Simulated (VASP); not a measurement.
Here is a VASP 6.6.1 calculation.

The input POSCAR:

```
Si
1.0
    3.8855409470      0.0000000000      0.0000000000
    0.0000000000     23.3786203583      0.0000000000
    0.0000000000      0.0000000000      6.7081725091
Si
4
Direct
    0.0000000000      0.9999841838      0.6669088833
    0.0000000000      0.0000158162      0.3330911167
    0.5000000000      0.0000158162      0.1669088833
    0.5000000000      0.9999841838      0.8330911167
```

File INCAR.step1:

```
SYSTEM = Si
ALGO = Normal
EDIFF = 1E-4
ENCUT = 520
GGA = PE
ISMEAR = 0
LASPH = .True.
LCHARG = .False.
LREAL = .False.
LWAVE = .True.
NBANDS = 16
NELM = 80
PREC = Accurate
SIGMA = 0.01
```

File INCAR.step2:

```
SYSTEM = Si
ALGO = Normal
EDIFF = 1E-6
ENCUT = 520
ISIF = 2
ISMEAR = 0
ISTART = 1
LASPH = .True.
LCHARG = .False.
LMIXTAU = .True.
LREAL = .False.
LWAVE = .False.
METAGGA = R2SCAN
NBANDS = 16
NELM = 80
PREC = Accurate
SIGMA = 0.01
```

KPOINTS

```
k-points
0
Gamma
  10 1 8
  0 0 0
```

Potentials or basis: VASP PAW PBE potentials, release 64 (Si).

Command:

```bash
$ cat potpaw_PBE.64/Si/POTCAR > POTCAR
$ cp INCAR.step1 INCAR
$ mpirun -np 1 vasp_std > vasp.out
$ cp INCAR.step2 INCAR
$ mpirun -np 1 vasp_std > vasp.out
```

(1) Estimate the largest force.

(2) What does it give for the band gap on the k mesh?

Answers

(1) 0.003 eV/Å.

(2) 0.39 eV.

Caveat: there is no dipole correction, which matters where the two faces differ; the PAW data sets were made with another functional, which shifts forces and pressure a little.

Timing: the r2SCAN single point behind this (4 atoms in its input) took 14 min on one MPI rank of Intel Xeon 6975P-C (Granite Rapids). The host was shared with other jobs, which can slow a run.
